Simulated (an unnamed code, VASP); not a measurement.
**One calculation of Hg, two programs**

File INCAR:

```
SYSTEM = Hg
PREC = Accurate
ENCUT = 520
EDIFF = 1E-6
ISMEAR = -1
SIGMA = 0.05
LREAL = .False.
LASPH = .True.
NELM = 80
ALGO = Fast
ISIF = 2
LWAVE = .False.
LCHARG = .False.
GGA = PE
NBANDS = 12
```

File KPOINTS:

```
regular mesh
0
Gamma
  10 10 10
  0 0 0
```

The input POSCAR:

```
Hg
1.0
   -1.8513720229      1.8513720229      1.8909383704
    1.8513720229     -1.8513720229      1.8909383704
    1.8513720229      1.8513720229     -1.8909383704
Hg
1
Direct
    0.5000000000      0.5000000000      0.0000000000
```

The input input.yaml:

```yaml
crystal:
  lattice:
    - [-1.8513720229, 1.8513720229, 1.8909383704]
    - [1.8513720229, -1.8513720229, 1.8909383704]
    - [1.8513720229, 1.8513720229, -1.8909383704]
  atoms:
    - { symbol: Hg, position: [0.5, 0.5, 0.0] }
kpoints:
  mp_grid: { grid: [10, 10, 10] }
scf:
  occupations: { method: fermi_dirac, width: 0.05 }
hamiltonian:
  xc: pbe
  pseudopotentials: { kind: all_electron, lapw: { basis_error: 0.0005 } }
output:
  forces: true
  stress: true
  eigenvalues: true
```

Change from the starting cell: volume scaled by 0.96.

Alike in both runs: task single point; functional PBE; k mesh 10 × 10 × 10; occupations fermi-dirac, width 0.05 eV; no spin polarisation.

```csv
,VASP,unnamed code
version,VASP 6.6.1,unnamed code
potentials or method,"VASP PAW PBE potentials, release 64 (Hg), cutoff 520 eV","all-electron LAPW, scalar-relativistic"
```

VASP gave:

- gap on the k mesh at the Fermi level (eV): none
- pressure (GPa): 2.4
- traceless stress, the component that is largest in VASP (GPa): 0.36

Q: Estimate the unnamed code's values.

A: gap on the k mesh at the Fermi level (eV): none; pressure (GPa): 2.2; traceless stress, the component that is largest in VASP (GPa): 0.36.

A gap of «none» marks a metal or a gap that the smearing closes. The unnamed code ran all-electron here, and VASP with PAW potentials.

Neither program's run includes spin-orbit coupling.

Time and hardware:

- unnamed code: 14 s of wall time on 1 thread of an Arm Neoverse V1, started by `dft run input.yaml --threads 1 --pin off --max-ram 2560MiB --backend cpu --events-out ev --progress --plain --runs-dir out`.

Each time is that of a single run on a host shared with other jobs, which can slow it. A time includes anything else that the run computed. The unnamed code was a development build.
